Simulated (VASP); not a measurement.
# Si2Ni in VASP: single point with PBE

Aim: the single point of Si2Ni with PBE.

All numbers are computed with VASP 6.6.1; they aren't measurements. Logs are shortened: lines on timing, memory, paths and dates and some standing lists are left out, and cuts for length are marked.

## 1. The cell of the first run

The cell holds a slab with vacuum, 6 atoms: a = 3.952 Å, b = 3.952 Å, c = 28.501 Å, α = 90.00°, β = 90.00°, γ = 120.00°.

## 2. Single point, PBE

INCAR

```
PREC = Accurate ; ENCUT = 520
EDIFF = 1E-6 ; ISMEAR = 1
SIGMA = 0.1 ; LREAL = False
LASPH = True ; NELM = 120
ALGO = Normal ; ISIF = 2
LWAVE = False ; LCHARG = True
LDIPOL = True ; IDIPOL = 3
DIPOL = 0.5 0.5 0.706 ; GGA = PE
LELF = True ; LVHAR = True
LVACPOTAV = True ; NBANDS = 27
GGA_COMPAT = False ; NELMDL = -8
```

KPOINTS

```
regular mesh
0
Gamma
  12 12 1
```

POSCAR

```
Si2Ni
1.0
    3.9524619085      0.0000000000      0.0000000000
   -1.9762309542      3.4229324203      0.0000000000
    0.0000000000      0.0000000000     28.5010984100
Si Ni
4 2
Direct
    1.0000000000      0.0000000000      0.6299670769
    0.3333333333      0.6666666667      0.6763355816
    0.6666666667      0.3333333333      0.7356669783
    1.0000000000      0.0000000000      0.7820152547
    0.6666666667      0.3333333333      0.6533383718
    0.3333333333      0.6666666667      0.7586695196
```

Potentials or basis: VASP PAW PBE potentials, release 64 (Si, Ni).

On the command line:

```bash
> cat potpaw_PBE.64/Si/POTCAR potpaw_PBE.64/Ni/POTCAR > POTCAR
> mpirun -np 1 vasp_std > vasp.out
```

OUTCAR:

```text
PREC = Accurate
   ENCUT = 520
   EDIFF = 1E-6
   ISMEAR = 1
   LREAL = False
   LASPH = True
   NELM = 120
   ISIF = 2
   GGA = PE
   NELMDL = -8

 ion  position               nearest neighbor table
   1  0.000  0.000  0.630-   5 2.38   5 2.38   5 2.38   2 2.64   2 2.64   2 2.64
   2  0.333  0.667  0.676-   6 2.35   5 2.37   5 2.37   5 2.37   1 2.64   1 2.64   1 2.64   3 2.84
                             3 2.84   3 2.84
   3  0.667  0.333  0.736-   5 2.35   6 2.37   6 2.37   6 2.37   4 2.64   4 2.64   4 2.64   2 2.84
                             2 2.84   2 2.84
   4  0.000  0.000  0.782-   6 2.38   6 2.38   6 2.38   3 2.64   3 2.64   3 2.64
   5  0.667  0.333  0.653-   3 2.35   2 2.37   2 2.37   2 2.37   1 2.38   1 2.38   1 2.38
   6  0.333  0.667  0.759-   2 2.35   3 2.37   3 2.37   3 2.37   4 2.38   4 2.38   4 2.38

  LATTYP: Found a hexagonal cell.
 ALAT       =     3.9524619085
 C/A-ratio  =     7.2109735830

  Lattice vectors:

 A1 = (   3.9524619085,   0.0000000000,   0.0000000000)
 A2 = (  -1.9762309542,   3.4229324203,   0.0000000000)
 A3 = (   0.0000000000,   0.0000000000,  28.5010984100)

Analysis of symmetry for initial positions (statically):
=====================================================================
 Subroutine PRICEL returns:
 Original cell was already a primitive cell.

 Routine SETGRP: Setting up the symmetry group for a
 hexagonal supercell.

 Subroutine GETGRP returns: Found  6 space group operations
 (whereof  6 operations were pure point group operations)
 out of a pool of 24 trial point group operations.

The static configuration has the point symmetry C_3v.

Analysis of symmetry for dynamics (positions and initial velocities):
=====================================================================
 Subroutine PRICEL returns:
 Original cell was already a primitive cell.

 Routine SETGRP: Setting up the symmetry group for a
 hexagonal supercell.

 Subroutine GETGRP returns: Found  6 space group operations
 (whereof  6 operations were pure point group operations)
 out of a pool of 24 trial point group operations.

The dynamic configuration has the point symmetry C_3v.

 Subroutine INISYM returns: Found  6 space group operations
 (whereof  6 operations are pure point group operations),
 and found     1 'primitive' translations

----------------------------------------------------------------------------------------

                                     Primitive cell

  volume of cell :     385.5916

  direct lattice vectors                    reciprocal lattice vectors
[... 98 lines left out ...]
   TEBEG  =    0.0;   TEEND  =   0.0 temperature during run
   PSTRESS=    0.0 pullay stress
   NELECT =      36.0000    total number of electrons
   NUPDOWN=      -1.0000    fix difference up-down
   EMIN   =  10.00;   EMAX   =-10.00  energy-range for DOS
   EFERMI =   0.00;   METHOD = LEGACY
   ISMEAR =     1;   SIGMA  =   0.10  broadening in eV -4-tet -1-fermi 0-gaus
   EFERMI_NEDOS =   21; number of points for ismear=-14 and -15
   IALGO  =     38    algorithm
   IMIX   =      4    mixing-type and parameters
     AMIX     =   0.40;   BMIX     =  1.00
     AMIX_MAG =   1.60;   BMIX_MAG =  1.00
  volume/ion in A,a.u.               =      64.27       433.68
  Fermi-wavevector in a.u.,A,eV,Ry     =   0.742677  1.403455  7.504547  0.551569
  Thomas-Fermi vector in A             =   1.837612
   LORBIT       =      0    0 simple, 1 ext, 2 COOP (PROOUT), +10 PAW based schemes
   GGA     = PE    functional components
   LHFCALC =     F    Hartree Fock is set to
   AEXX    =    0.0000 exact exchange contribution
   IVDW    =     0    specifies the selected vdW correction
   LEPSILON=     F    determine dielectric tensor
   LRPA    =     F    only Hartree local field effects (RPA)
 non-spin polarized calculation
 Methfessel and Paxton  Order N= 1 SIGMA  =   0.10
  energy-cutoff  :      520.00
  volume of cell :      385.59
 maximum number of plane-waves:     10467
 NGX is ok and might be reduce to    30
   NGX = 15   NGY = 15   NGZ =105

 dipolmoment           0.000000      0.000000     -0.000944 electrons x Angstroem

 number of electron      36.0000013 magnetization

 dipolmoment           0.000000      0.000000      0.000018 electrons x Angstroem

 Free energy of the ion-electron system (eV)
  ---------------------------------------------------
  ext. energy  EPLUGINS =         0.00000000
  ---------------------------------------------------
  free energy    TOTEN  =       -32.87170870 eV

  energy without entropy =      -32.86986734  energy(sigma->0) =      -32.87109491

 E-fermi :  -1.5891     XC(G=0):  -3.0748

 val. band max:       -1.5917772237   @ k =   0.0833   0.0833   0.0000
 cond. band min:      -1.5653788427   @ k =   0.3333   0.0000   0.0000
 fundamental gap:      0.0263983810
 Fermi energy:        -1.5891154151

 k-point     1 :       0.0000    0.0000    0.0000
  band No.  band energies     occupation
      1     -14.1693      2.00000
      2     -12.3914      2.00000
      3      -8.5731      2.00000
      4      -6.1420      2.00000
      5      -6.1420      2.00000
      6      -5.9669      2.00000
[... 559 lines left out ...]
     26       4.1904      0.00000
     27       4.5287      0.00000

------------------------ aborting loop because EDIFF is reached ----------------------------------------

  FORCE on cell =-STRESS in cart. coord.  units (eV):
  Direction    XX          YY          ZZ          XY          YZ          ZX
  --------------------------------------------------------------------------------------
  -------------------------------------------------------------------------------------
  Total       -5.6883510     -5.6883510      0.0794422     -0.0000000      0.0000000      0.0000000
  in kB      -23.6357479    -23.6357479      0.3300914     -0.0000000      0.0000000      0.0000000
  external PRESSURE =     -15.6471348 kB  Pullay stress =       0.0000000 kB

 VOLUME and BASIS-vectors are now :
 -----------------------------------------------------------------------------
  energy-cutoff  :      520.00
  volume of cell :      385.59
      direct lattice vectors                 reciprocal lattice vectors
     3.952461909  0.000000000  0.000000000     0.253006866  0.146073582  0.000000000
    -1.976230954  3.422932420  0.000000000     0.000000000  0.292147164  0.000000000
     0.000000000  0.000000000 28.501098410     0.000000000  0.000000000  0.035086367

 POSITION                                       TOTAL-FORCE (eV/Angst)
 -----------------------------------------------------------------------------------
      0.00000      0.00000     17.95475         0.000000      0.000000     -0.006029
     -0.00000      2.28195     19.27631        -0.000000      0.000000     -0.018817
      1.97623      1.14098     20.96732         0.000000     -0.000000      0.017606
      0.00000      0.00000     22.28829        -0.000000      0.000000      0.009528
      1.97623      1.14098     18.62086        -0.000000      0.000000     -0.008756
     -0.00000      2.28195     21.62291        -0.000000      0.000000      0.006468
 -----------------------------------------------------------------------------------
    total drift:                                0.000000      0.000000     -0.000032

  FREE ENERGIE OF THE ION-ELECTRON SYSTEM (eV)
  ---------------------------------------------------
  free  energy   TOTEN  =       -32.8717087020 eV

  energy  without entropy=      -32.8698673362  energy(sigma->0) =      -32.87109491

 vacuum level on the upper side and lower side of the slab         3.049         3.048
```

OSZICAR:

```text
N       E                     dE             d eps       ncg     rms          rms(c)
DAV:   1     0.207203635555E+03    0.20720E+03   -0.12584E+04  1026   0.101E+03
DAV:   2    -0.196773834226E+02   -0.22688E+03   -0.21902E+03  1228   0.240E+02
DAV:   3    -0.363576410357E+02   -0.16680E+02   -0.16409E+02  1315   0.787E+01
[... 23 lines left out ...]
DAV:  27    -0.328716939735E+02   -0.15062E-04   -0.47420E-07   902   0.397E-03    0.670E-04
DAV:  28    -0.328717026043E+02   -0.86308E-05   -0.25487E-07   928   0.325E-03    0.859E-04
DAV:  29    -0.328717060227E+02   -0.34184E-05   -0.93178E-08   905   0.256E-03    0.288E-04
DAV:  30    -0.328717078510E+02   -0.18284E-05   -0.45428E-08   879   0.133E-03    0.175E-04
DAV:  31    -0.328717087020E+02   -0.85098E-06   -0.24723E-08   850   0.104E-03
   1 F= -.32871709E+02 E0= -.32871095E+02  d E =-.184137E-02
```

It took 7.6 min on 1 thread of Intel Xeon 8481C, shared host; peak memory 0.53 GiB.

Results:

```
Free energy            : -32.8717 eV
Largest force          : 0.019 eV/Å
Band gap on the k mesh : zero (bands 18 and 19 overlap by 1.76 eV)
```

Forces on the atoms (eV/Å):
```
Si   0.000  0.000 -0.006
Si   0.000  0.000 -0.019
Si   0.000  0.000  0.018
Si   0.000  0.000  0.010
Ni   0.000  0.000 -0.009
Ni   0.000  0.000  0.006
```

Levels at points of the mesh, in eV from the Fermi level:
```
           k point  band 16  band 17  band 18  band 19  band 20  band 21
(0.00, 0.00, 0.00)    -0.13     0.83     1.26     1.26     1.35     1.38
(0.50, 0.00, 0.00)    -2.02    -1.69    -1.31    -0.02     0.42     1.74
```

The gap in the log of VASP goes by the Fermi energy; the results here count the filled bands.